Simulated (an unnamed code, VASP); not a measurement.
One calculation of Cd2SnO3, two programs

```
Cd Sn O
1.0
     2.90576   -5.47401    0.00000
     2.90576    5.47401    0.00000
     0.00000    0.00000    3.31821
Cd Sn O
2 1 3
Cartesian
  1.4529 2.7370 1.6591
  1.4529 -2.7370 1.6591
  2.9058 0.0000 0.0000
  2.9058 2.2626 0.0000
  2.9058 -2.2626 0.0000
  0.0000 0.0000 1.6591
```

Change from the starting cell: species swapped into the CeGa2Cu3 type (Cmmm, No. 65).

Alike in both runs: task relaxation of cell and atoms; functional PBE; k mesh 4 × 4 × 6; occupations gaussian, width 0.1 eV; no spin polarisation.

|  | VASP | unnamed code |
| --- | --- | --- |
| version | VASP 6.6.1 | unnamed code |
| potentials or method | VASP PAW PBE potentials, release 64 (Cd, Sn_d, O) | scalar-relativistic, plane waves, PAW |
| plane-wave cutoff (eV) | 600 | 420 |
| valence electrons in the cell | 56 | 72 |

The unnamed code gave:

| Quantity | Value |
| --- | --- |
| gap on the k mesh at the Fermi level, each at its own relaxed structure (eV) | none |
| relaxed volume (Å³/atom) | 17.49 |
| relaxed length of the cell vector where the two differ most in proportion (Å) | 3.353 |

What did VASP give for the same quantities?

gap on the k mesh at the Fermi level, each at its own relaxed structure (eV): none; relaxed volume (Å³/atom): 17.60; relaxed length of the cell vector where the two differ most in proportion (Å): 3.368.

A gap of «none» marks a metal or a gap that the smearing closes. VASP's potentials hold 56 valence electrons a cell and the unnamed code's 72, so a difference there can come from the potentials and not from the codes.

How long it took:

- unnamed code: 30 s of wall time on 1 thread of an Intel Xeon at 2.7 GHz, started by `dft run input.yaml --threads 1 --pin off --max-ram 2560MiB --backend cpu --events-out ev --progress --plain --runs-dir out`.

Each run was timed once on a host shared with other jobs, which can slow it. The unnamed code's time covers its whole relaxation, of 3 steps. The unnamed code was a development build. These times show the scale of the cost.
